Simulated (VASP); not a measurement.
# YbOs3 (Pm-3m) in VASP: single point with PBE

Aim: the single point of YbOs3 with PBE.

Program: VASP 6.6.1. These are calculated values, not measurements. Logs are shortened: lines on timing, memory, paths and dates and some standing lists are left out, and cuts for length are marked.

## Step 1: The cell of the first run

It takes space group Pm-3m (No. 221, cubic). Conventional cell: a = 3.958 Å, b = 3.958 Å, c = 3.958 Å, α = 90.00°, β = 90.00°, γ = 90.00°. Yb (site symmetry m-3m) has 12 Os at 2.80 Å within 3.7 Å. Os (site symmetry 4/mmm) has 4 Yb at 2.80 Å and 8 Os at 2.80 Å within 3.7 Å.

## Step 2: Single point, PBE (15.51 Å³/atom)

Contents of INCAR:

```
PREC     = Accurate       # precision mode
ENCUT    = 690            # plane-wave cutoff, eV
EDIFF    = 1E-6           # SCF threshold, eV
ISMEAR   = 0              # smearing method
SIGMA    = 0.05           # smearing width, eV
LREAL    = False          # projectors in reciprocal space
LASPH    = True           # aspherical terms in the spheres
NELM     = 300            # most SCF steps
ALGO     = All            # electronic algorithm
ISIF     = 2              # what is computed and relaxed
LWAVE    = False          # write WAVECAR
LCHARG   = False          # write CHGCAR
GGA      = PE             # functional
NBANDS   = 32             # bands
GGA_COMPAT= False        
LMAXMIX  = 6              # l up to which the mixer works
ISEARCH  = 1            
KPAR     = 4
```

Contents of KPOINTS:

```
regular mesh
0
Gamma
  8 8 8
```

Contents of POSCAR:

```
YbOs3
1.0
    3.9583925392      0.0000000000      0.0000000000
    0.0000000000      3.9583925392      0.0000000000
    0.0000000000      0.0000000000      3.9583925392
Yb Os
1 3
Direct
    0.0000000000      0.0000000000      0.0000000000
    0.0000000000      0.5000000000      0.5000000000
    0.5000000000      0.5000000000      0.0000000000
    0.5000000000      0.0000000000      0.5000000000
```

Potentials or basis: VASP PAW PBE potentials, release 64 (Yb, Os).

The run is started by

```console
cat potpaw_PBE.64/Yb/POTCAR potpaw_PBE.64/Os/POTCAR > POTCAR
mpirun -np 4 vasp_std > vasp.out
```

OUTCAR:

```text
PREC = Accurate
   ENCUT = 690
   EDIFF = 1E-6
   ISMEAR = 0
   LREAL = False
   LASPH = True
   NELM = 300
   ISIF = 2
   GGA = PE

 ion  position               nearest neighbor table
   1  0.000  0.000  0.000-   2 2.80   3 2.80   4 2.80   2 2.80   4 2.80   2 2.80   3 2.80   2 2.80
                             3 2.80   4 2.80   4 2.80   3 2.80
   2  0.000  0.500  0.500-   1 2.80   3 2.80   4 2.80   1 2.80   3 2.80   1 2.80   4 2.80   1 2.80
                             3 2.80   4 2.80   3 2.80   4 2.80
   3  0.500  0.500  0.000-   1 2.80   2 2.80   4 2.80   2 2.80   4 2.80   1 2.80   4 2.80   4 2.80
                             1 2.80   2 2.80   2 2.80   1 2.80
   4  0.500  0.000  0.500-   1 2.80   2 2.80   3 2.80   1 2.80   3 2.80   2 2.80   3 2.80   3 2.80
                             1 2.80   2 2.80   1 2.80   2 2.80

  LATTYP: Found a simple cubic cell.
 ALAT       =     3.9583925392

  Lattice vectors:

 A1 = (   3.9583925392,   0.0000000000,   0.0000000000)
 A2 = (   0.0000000000,   3.9583925392,   0.0000000000)
 A3 = (   0.0000000000,   0.0000000000,   3.9583925392)

Analysis of symmetry for initial positions (statically):
=====================================================================
 Subroutine PRICEL returns:
 Original cell was already a primitive cell.

 Routine SETGRP: Setting up the symmetry group for a
 simple cubic supercell.

 Subroutine GETGRP returns: Found 48 space group operations
 (whereof 48 operations were pure point group operations)
 out of a pool of 48 trial point group operations.

The static configuration has the point symmetry O_h .

Analysis of symmetry for dynamics (positions and initial velocities):
=====================================================================
 Subroutine PRICEL returns:
 Original cell was already a primitive cell.

 Routine SETGRP: Setting up the symmetry group for a
 simple cubic supercell.

 Subroutine GETGRP returns: Found 48 space group operations
 (whereof 48 operations were pure point group operations)
 out of a pool of 48 trial point group operations.

The dynamic configuration has the point symmetry O_h .

 Subroutine INISYM returns: Found 48 space group operations
 (whereof 48 operations are pure point group operations),
 and found     1 'primitive' translations

----------------------------------------------------------------------------------------

                                     Primitive cell

  volume of cell :      62.0235

  direct lattice vectors                    reciprocal lattice vectors
     3.958392539  0.000000000  0.000000000     0.252627800  0.000000000  0.000000000
     0.000000000  3.958392539  0.000000000     0.000000000  0.252627800  0.000000000
     0.000000000  0.000000000  3.958392539     0.000000000  0.000000000  0.252627800

  length of vectors
     3.958392539  3.958392539  3.958392539     0.252627800  0.252627800  0.252627800

  position of ions in fractional coordinates (direct lattice)
     0.000000000  0.000000000  0.000000000
     0.000000000  0.500000000  0.500000000
     0.500000000  0.500000000  0.000000000
     0.500000000  0.000000000  0.500000000

  ion indices of the primitive-cell ions
   primitive index   ion index
                 1           1
                 2           2
                 3           3
                 4           4

----------------------------------------------------------------------------------------

 KPOINTS: regular mesh

Automatic generation of k-mesh.
 Grid dimensions read from file:
 generate k-points for:    8    8    8

 Generating k-lattice:

  Cartesian coordinates                     Fractional coordinates (reciprocal lattice)
     0.031578475  0.000000000  0.000000000     0.125000000  0.000000000  0.000000000
     0.000000000  0.031578475  0.000000000     0.000000000  0.125000000  0.000000000
     0.000000000  0.000000000  0.031578475     0.000000000  0.000000000  0.125000000

  Length of vectors
     0.031578475  0.031578475  0.031578475

  Shift w.r.t. Gamma in fractional coordinates (k-lattice)
     0.000000000  0.000000000  0.000000000

 Subroutine IBZKPT returns following result:
 ===========================================

 Found     35 irreducible k-points:

 Following reciprocal coordinates:
            Coordinates               Weight
  0.000000  0.000000  0.000000      1.000000
  0.125000  0.000000  0.000000      6.000000
  0.250000  0.000000  0.000000      6.000000
  0.375000  0.000000  0.000000      6.000000
  0.500000  0.000000  0.000000      3.000000
  0.125000  0.125000  0.000000     12.000000
[... 16 lines left out ...]
  0.375000  0.375000  0.125000     24.000000
  0.500000  0.375000  0.125000     24.000000
 [... further k-points ...]
   k-points           NKPTS =     35   k-points in BZ     NKDIM =     35   number of bands    NBANDS=     32
   number of dos      NEDOS =    301   number of ions     NIONS =      4
   total plane-waves  NPLWV =  46656
   dimension x,y,z NGX =    36 NGY =   36 NGZ =   36
   dimension x,y,z NGXF=    72 NGYF=   72 NGZF=   72
   ions per type =               1   3
   NGX,Y,Z   is equivalent  to a cutoff of  15.12, 15.12, 15.12 a.u.
   NGXF,Y,Z  is equivalent  to a cutoff of  30.24, 30.24, 30.24 a.u.
 SYSTEM =  unknown system
   PREC   = accura    normal or accurate (medium, high low for compatibility)
   ISTART =      0    job   : 0-new  1-cont  2-samecut
   ICHARG =      2    charge: 1-file 2-atom 10-const
   ISPIN  =      1    spin polarized calculation?
   LNONCOLLINEAR =      F non collinear calculations
   LSORBIT =      F    spin-orbit coupling
   LASPH  =      T    aspherical Exc in radial PAW
   ENCUT  =  690.0 eV  50.71 Ry    7.12 a.u.   8.48  8.48  8.48*2*pi/ulx,y,z
   NELM   =    300;   NELMIN=  2; NELMDL= -5     # of ELM steps
   EDIFF  = 0.1E-05   stopping-criterion for ELM
   LREAL  =      F    real-space projection
   EDIFFG = 0.1E-04   stopping-criterion for IOM
   NSW    =      0    number of steps for IOM
   IBRION =     -1    ionic relax: 0-MD 1-quasi-New 2-CG
   NFREE  =      0    steps in history (QN), initial steepest desc. (CG)
   ISIF   =      2    stress and relaxation
   ISYM   =      2    0-nonsym 1-usesym 2-fastsym
   POTIM  = 0.5000    time-step for ionic-motion
   TEBEG  =    0.0;   TEEND  =   0.0 temperature during run
   PSTRESS=    0.0 pullay stress
   NELECT =      48.0000    total number of electrons
   NUPDOWN=      -1.0000    fix difference up-down
   EMIN   =  10.00;   EMAX   =-10.00  energy-range for DOS
   EFERMI =   0.00;   METHOD = LEGACY
   ISMEAR =     0;   SIGMA  =   0.05  broadening in eV -4-tet -1-fermi 0-gaus
   EFERMI_NEDOS =   21; number of points for ismear=-14 and -15
   IALGO  =     58    algorithm
   IMIX   =      4    mixing-type and parameters
     AMIX     =   0.40;   BMIX     =  1.00
     AMIX_MAG =   1.60;   BMIX_MAG =  1.00
  volume/ion in A,a.u.               =      15.51       104.64
  Fermi-wavevector in a.u.,A,eV,Ry     =   1.503037  2.840328 30.737203  2.259121
  Thomas-Fermi vector in A             =   2.614200
   LORBIT       =      0    0 simple, 1 ext, 2 COOP (PROOUT), +10 PAW based schemes
   GGA     = PE    functional components
   LHFCALC =     F    Hartree Fock is set to
   AEXX    =    0.0000 exact exchange contribution
   IVDW    =     0    specifies the selected vdW correction
   LEPSILON=     F    determine dielectric tensor
   LRPA    =     F    only Hartree local field effects (RPA)
 non-spin polarized calculation
 Gauss-broadening in eV      SIGMA  =   0.05
  energy-cutoff  :      690.00
  volume of cell :       62.02
 maximum number of plane-waves:      2567
 NGX is ok and might be reduce to    36

 number of electron      47.9999989 magnetization

 Free energy of the ion-electron system (eV)
  ---------------------------------------------------
  ext. energy  EPLUGINS =         0.00000000
  ---------------------------------------------------
  free energy    TOTEN  =       -35.30809912 eV

  energy without entropy =      -35.30008992  energy(sigma->0) =      -35.30409452

 E-fermi :   6.8221     XC(G=0): -13.5760

 val. band max:        6.8205375865   @ k =   0.3750   0.1250   0.0000
 cond. band min:       6.8367369232   @ k =   0.3750   0.2500   0.0000
 fundamental gap:      0.0161993367
 Fermi energy:         6.8221459267

 k-point     1 :       0.0000    0.0000    0.0000
  band No.  band energies     occupation
      1     -44.0463      2.00000
      2     -16.2821      2.00000
      3     -16.2821      2.00000
      4     -16.2821      2.00000
      5      -2.1236      2.00000
      6       0.9074      2.00000
[... 24 lines left out ...]
     31      13.5661      0.00000
     32      13.5661      0.00000

 k-point     2 :       0.1250    0.0000    0.0000
  band No.  band energies     occupation
      1     -44.0454      2.00000
      2     -16.3141      2.00000
      3     -16.2878      2.00000
      4     -16.2878      2.00000
      5      -1.8825      2.00000
      6       1.0574      2.00000
[... 24 lines left out ...]
     31      13.4296      0.00000
     32      13.7692      0.00000

 k-point     3 :       0.2500    0.0000    0.0000
  band No.  band energies     occupation
      1     -44.0432      2.00000
      2     -16.3901      2.00000
      3     -16.3017      2.00000
      4     -16.3017      2.00000
      5      -1.2007      2.00000
      6       1.3852      2.00000
[... 24 lines left out ...]
     31      13.0516      0.00000
     32      13.4057      0.00000

 k-point     4 :       0.3750    0.0000    0.0000
  band No.  band energies     occupation
      1     -44.0410      2.00000
      2     -16.4643      2.00000
      3     -16.3156      2.00000
      4     -16.3156      2.00000
      5      -0.2302      2.00000
      6       1.5906      2.00000
[... 654 lines left out ...]
     31      11.7455      0.00000
     32      12.7421      0.00000

 k-point    23 :       0.3750    0.3750    0.1250
  band No.  band energies     occupation
      1     -44.0386      2.00000
      2     -16.4296      2.00000
      3     -16.4011      2.00000
      4     -16.3469      2.00000
      5       1.0039      2.00000
      6       2.2895      2.00000
[... 24 lines left out ...]
     31      12.0031      0.00000
     32      12.1587      0.00000

 k-point    24 :       0.5000    0.3750    0.1250
  band No.  band energies     occupation
      1     -44.0382      2.00000
      2     -16.4292      2.00000
      3     -16.4087      2.00000
      4     -16.3508      2.00000
      5       1.4475      2.00000
      6       1.9195      2.00000
[... 24 lines left out ...]
     31      11.8799      0.00000
     32      12.1414      0.00000

 [... further k-points ...]

------------------------ aborting loop because EDIFF is reached ----------------------------------------

  FORCE on cell =-STRESS in cart. coord.  units (eV):
  Direction    XX          YY          ZZ          XY          YZ          ZX
  --------------------------------------------------------------------------------------
  -------------------------------------------------------------------------------------
  Total        4.3212578      4.3212578      4.3212578     -0.0000000      0.0000000      0.0000000
  in kB      111.6256970    111.6256970    111.6256970     -0.0000000      0.0000000      0.0000000
  external PRESSURE =     111.6256970 kB  Pullay stress =       0.0000000 kB

 VOLUME and BASIS-vectors are now :
 -----------------------------------------------------------------------------
  energy-cutoff  :      690.00
  volume of cell :       62.02
      direct lattice vectors                 reciprocal lattice vectors
     3.958392539  0.000000000  0.000000000     0.252627800  0.000000000  0.000000000
     0.000000000  3.958392539  0.000000000     0.000000000  0.252627800  0.000000000
     0.000000000  0.000000000  3.958392539     0.000000000  0.000000000  0.252627800

 POSITION                                       TOTAL-FORCE (eV/Angst)
 -----------------------------------------------------------------------------------
      0.00000      0.00000      0.00000         0.000000      0.000000      0.000000
      0.00000      1.97920      1.97920         0.000000      0.000000      0.000000
      1.97920      1.97920      0.00000         0.000000      0.000000      0.000000
      1.97920      0.00000      1.97920         0.000000      0.000000      0.000000
 -----------------------------------------------------------------------------------
    total drift:                                0.000000     -0.000000     -0.000000

  FREE ENERGIE OF THE ION-ELECTRON SYSTEM (eV)
  ---------------------------------------------------
  free  energy   TOTEN  =       -35.3080991219 eV

  energy  without entropy=      -35.3000898724  energy(sigma->0) =      -35.30409450
```

It took 1.8 min on 4 MPI ranks of Intel Xeon Platinum 8259CL at 2.50GHz (Skylake/Cascade Lake), shared host; peak memory 0.37 GiB.

Results:

* Free energy: -35.3081 eV
* Pressure: 11.2 GPa
* Band gap on the k mesh: zero (bands 24 and 25 overlap by 2.84 eV)

Caveat: the cell stands under pressure; spin-orbit coupling is left out, which moves the levels of the heavy elements.
